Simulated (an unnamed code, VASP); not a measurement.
**AlN in VASP and in the unnamed code**

```
Al N
1.0
     3.33057    0.00000    0.00000
    -1.66528    2.88435    0.00000
     0.00000    0.00000    4.16917
Al N
2 2
Cartesian
  0.0000 1.9229 3.2181
  1.6653 0.9615 1.1335
  0.0000 1.9229 0.8666
  1.6653 0.9615 2.9512
```

Change from the starting cell: mode 4 frozen in at -0.173 Å, equal normal strain along x, y and z +0.0167.

Alike in both runs: task single point; functional LDA; k mesh 9 × 9 × 6; occupations gaussian, width 0.05 eV; no spin polarisation.

```csv
,VASP,unnamed code
version,VASP 6.6.1,unnamed code
potentials or method,"VASP PAW LDA potentials, release 64 (Al, N), cutoff 520 eV","scalar-relativistic, plane waves, PAW"
valence electrons in the cell,16,16
```

VASP gave:

| Property | Result |
| --- | --- |
| gap on the k mesh at the Fermi level (eV) | 3.55 |
| least direct gap on the mesh (eV) | 3.55 |
| pressure (GPa) | -2.6 |
| traceless stress, the component that is largest in VASP (GPa) | 22.56 |
| rms of the force components (eV/Å) | 0.839 |

Task: Which values does the unnamed code return?

Result: gap on the k mesh at the Fermi level (eV): 3.54; least direct gap on the mesh (eV): 3.54; pressure (GPa): -3.2; traceless stress, the component that is largest in VASP (GPa): 22.25; rms of the force components (eV/Å): 0.811.

LDA's correlation is that of Perdew and Zunger in VASP and of Perdew and Wang (1992) in the unnamed code. Atom by atom the forces differ by 0.028 eV/Å (rms over components).

Cost of the runs:

- unnamed code: 1.4 s of wall time on 1 thread of an AMD EPYC 9R45 (Zen 5), started by `dft run input.yaml --threads 1 --pin off --max-ram 2048MiB --backend cpu --events-out ev --progress --plain --runs-dir out`.

Each time is that of a single run on a host shared with other jobs, which can slow it. A time includes anything else that the run computed. The unnamed code was a development build.
